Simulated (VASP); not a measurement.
Write the native input for VASP 6.6.1 that does the following.

```yaml
Task: single point
Functional: PBE
Dispersion: D3(BJ)
Potentials_or_basis: VASP PAW PBE potentials, release 64 (Co, Ti_sv)
Cutoff: 600 eV
k_mesh: 6 × 6 × 6
Occupations: gaussian, width 0.1 eV
Spin: no spin polarisation
Dipole_correction: no
Further_INCAR_settings: ALGO = Normal; EDIFF = 1e-06; NBANDS = 18
```

The structure of TiCo lies in POSCAR:

```
TiCo
1.0
    2.9400000000      0.0000000000      0.0000000000
    0.0000000000      2.9400000000      0.0000000000
    0.0000000000      0.0000000000      2.9400000000
Co Ti
1 1
Direct
    0.0000000000      0.0000000000      0.0000000000
    0.5000000000      0.5000000000      0.5000000000
```

These files were run (other wordings do the same):

INCAR

```
SYSTEM = TiCo
  PREC = Accurate
  ENCUT = 600
  EDIFF = 1E-6
  ISMEAR = 0
  SIGMA = 0.1
  LREAL = .False.
  LASPH = .True.
  NELM = 120
  ALGO = Normal
  ISIF = 2
  LWAVE = .False.
  LCHARG = .True.
  GGA = PE
  IVDW = 12
  LELF = .True.
  LVHAR = .True.
  NBANDS = 18
  GGA_COMPAT = .False.
```

KPOINTS

```
Automatic mesh
0
Gamma
  6 6 6
  0 0 0
```

Potentials or basis: VASP PAW PBE potentials, release 64 (Co, Ti_sv).

The run is started by

```console
$ cat potpaw_PBE.64/Co/POTCAR potpaw_PBE.64/Ti_sv/POTCAR > POTCAR
$ mpirun -np 1 vasp_std > vasp.out
```

It gave:

```yaml
Pressure: -1.5 GPa
Band_gap_on_the_k_mesh: zero (an odd number of electrons rules out a gap without spin polarisation)
Dispersion_energy_per_atom: -0.565 eV
```

Caveat: the run has no spin polarisation.

It took 14 s on 1 thread of Intel(R) Xeon(R) Processor (Emerald Rapids), with other jobs on the host, peak memory 0.15 GiB.
